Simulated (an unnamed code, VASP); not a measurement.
ZnTeH4N2 in VASP and in the unnamed code

```
CELL_PARAMETERS angstrom
4.22220 0.00000 0.00000
0.00000 6.90570 0.00000
-1.13339 0.00000 7.21462
ATOMIC_POSITIONS crystal
Zn 0.77294 0.96030 0.54846
Zn 0.22706 0.46030 0.45154
Te 0.77755 0.33345 0.63224
Te 0.22245 0.83345 0.36776
H 0.80967 0.68822 0.79629
H 0.19033 0.18822 0.20371
H 0.08410 0.85352 0.87439
H 0.91590 0.35352 0.12561
H 0.60978 0.05236 0.90984
H 0.39022 0.55236 0.09016
H 0.72593 0.88686 0.06788
H 0.27407 0.38686 0.93212
N 0.84684 0.83480 0.81473
N 0.15316 0.33480 0.18527
N 0.62372 0.90519 0.93126
N 0.37628 0.40519 0.06874
```

Alike in both runs: functional PBE; k mesh 7 × 5 × 4; occupations fermi-dirac, width 0.05 eV; no spin polarisation.

The unnamed code relaxed the structure, and its values are those at the end. VASP's run is a single point on that final structure, the one shown.

|  | VASP | unnamed code |
| --- | --- | --- |
| version | VASP 6.6.1 | unnamed code |
| potentials or method | VASP PAW PBE potentials, release 64 (Zn, Te, H, N) | plane-wave PAW, scalar-relativistic |
| plane-wave cutoff (eV) | 520 | 420 |
| valence electrons in the cell | 64 | 84 |

```tsv
	VASP	unnamed code	unnamed code less VASP
gap on the k mesh at the Fermi level (eV)	2.32	2.32	+0.002
pressure (GPa)	0.9	1.0	+0.04
rms of the force components (eV/Å)	0.021	0.006	-0.0153
```

VASP's potentials hold 64 valence electrons a cell and the unnamed code's 84, so a difference there can come from the potentials and not from the codes. The unnamed code's warnings: stress scf threshold loose.

Neither program's run includes spin-orbit coupling.

Run times:

|  | VASP | unnamed code |
| --- | --- | --- |
| wall time | not given | 5.2 min |
| run on | 1 core | 1 thread |
| processor | Intel Xeon 6975P-C (Granite Rapids) | Arm Neoverse V2 |
| launch command | `mpirun -np 1 vasp_std > vasp.out` | `dft run input.yaml --threads 1 --pin off --max-ram 3072MiB --backend cpu --events-out ev --progress --plain --runs-dir out` |

Each run was timed once on a host shared with other jobs, which can slow it. The unnamed code's time covers its whole relaxation, of 7 steps. The unnamed code was a development build. These times show the scale of the cost.
